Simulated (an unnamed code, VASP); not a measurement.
## CdHg5Se6 in VASP and in the unnamed code

```
CELL_PARAMETERS angstrom
4.41946 0.00000 0.00000
-2.20973 3.82737 0.00000
0.00000 0.00000 21.67289
ATOMIC_POSITIONS crystal
Cd 0.33333 0.66667 0.49947
Hg 0.66667 0.33333 0.99988
Hg 0.66667 0.33333 0.33451
Hg 0.66667 0.33333 0.66556
Hg 0.33333 0.66667 0.16711
Hg 0.33333 0.66667 0.83261
Se 0.66667 0.33333 0.12533
Se 0.66667 0.33333 0.45995
Se 0.66667 0.33333 0.79095
Se 0.33333 0.66667 0.29254
Se 0.33333 0.66667 0.62400
Se 0.33333 0.66667 0.95810
```

Alike in both runs: task single point; functional PBE; k mesh 6 × 6 × 1; occupations gaussian, width 0.2 eV; no spin polarisation.

```csv
,VASP,unnamed code
version,VASP 6.6.1,unnamed code
potentials or method,"VASP PAW PBE potentials, release 64 (Cd, Hg, Se)","scalar-relativistic, plane waves, PAW"
plane-wave cutoff (eV),520,420
valence electrons in the cell,108,216
```

VASP gave:

* gap on the k mesh at the Fermi level (eV): none
* pressure (GPa): 0.2
* rms of the force components (eV/Å): 0.004

Task: Estimate the unnamed code's values.

Result: gap on the k mesh at the Fermi level (eV): none; pressure (GPa): 0.0; rms of the force components (eV/Å): 0.003.

Atom by atom the forces differ by 0.001 eV/Å (rms over components). A gap of «none» marks a metal or a gap that the smearing closes. The functional is the same, so the differences come from potentials, cutoffs and numerics. VASP's potentials hold 108 valence electrons a cell and the unnamed code's 216, so a difference there can come from the potentials and not from the codes.

Neither program's run includes spin-orbit coupling.

Run times:

- unnamed code: 7.2 s of wall time on 4 threads of an Intel Xeon Platinum 8259CL (Skylake/Cascade Lake), started by `dft run input.yaml --threads 4 --pin off --max-ram 8192MiB --backend cpu --events-out ev --progress --plain --runs-dir out`.

Each run was timed once on a host shared with other jobs, which can slow it. A time includes anything else that the run computed. The unnamed code was a development build. These times show the scale of the cost.
